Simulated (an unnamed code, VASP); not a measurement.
## Two plane-wave programs on CaF2

INCAR

```
PREC = Accurate ; ENCUT = 600
EDIFF = 1E-6 ; ISMEAR = 0
SIGMA = 0.05 ; LREAL = False
LASPH = True ; NELM = 120
ALGO = Normal ; ISIF = 2
LWAVE = False ; LCHARG = False
GGA = PS ; NBANDS = 19
GGA_COMPAT = False
```

KPOINTS

```
regular mesh
0
Gamma
  8 8 8
```

POSCAR

```
CaF2
1.0
    0.0000000000      2.7103819535      2.6290704949
    2.7103819535      0.0000000000      2.6290704949
    2.7103819535      2.7103819535      0.0000000000
Ca F
1 2
Direct
    0.0000000000      0.0000000000      0.0000000000
    0.2500000000      0.2500000000      0.2500000000
    0.7500000000      0.7500000000      0.7500000000
```

Input for the unnamed code:

```yaml
crystal:
  lattice:
    - [0.0, 2.7103819535, 2.6290704949]
    - [2.7103819535, 0.0, 2.6290704949]
    - [2.7103819535, 2.7103819535, 0.0]
  atoms:
    - { symbol: Ca, position: [0.0, 0.0, 0.0] }
    - { symbol: F, position: [0.25, 0.25, 0.25] }
    - { symbol: F, position: [0.75, 0.75, 0.75] }
basis:
  ecutwfc: 420
kpoints:
  mp_grid: { grid: [8, 8, 8] }
hamiltonian:
  xc: pbesol
scf:
  occupations: { method: gaussian, width: 0.05 }
output:
  forces: true
  stress: true
  eigenvalues: true
```

Change from the starting cell: strain -0.0300 x Voigt [0, 0, 1, 0, 0, 0], atoms carried along.

Alike in both runs: task single point; functional PBEsol; k mesh 8 × 8 × 8; occupations gaussian, width 0.05 eV; no spin polarisation.

|  | VASP | unnamed code |
| --- | --- | --- |
| version | VASP 6.6.1 | unnamed code |
| potentials or method | VASP PAW PBE potentials, release 64 (Ca_sv, F), cutoff 600 eV | scalar-relativistic, plane waves, PAW |
| valence electrons in the cell | 24 | 24 |

The unnamed code gave:

| Item | Value |
| --- | --- |
| gap on the k mesh at the Fermi level (eV) | 7.28 |
| least direct gap on the mesh (eV) | 7.52 |
| pressure (GPa) | 2.8 |
| traceless stress, the component that is largest in VASP (GPa) | 2.51 |

Problem. Which values does VASP return?

Solution. gap on the k mesh at the Fermi level (eV): 7.26; least direct gap on the mesh (eV): 7.50; pressure (GPa): 3.2; traceless stress, the component that is largest in VASP (GPa): 2.49.

VASP's potentials were made for PBE, not for PBEsol.

Run times:

- unnamed code: 0.64 s of wall time on 1 thread of an AMD EPYC 9R45 (Zen 5), started by `dft run input.yaml --threads 1 --pin off --max-ram 2560MiB --backend cpu --events-out ev --progress --plain --runs-dir out`.

Each time is that of a single run on a shared host, so it is rough. A time includes anything else that the run computed. The unnamed code was a development build. These times show the scale of the cost.
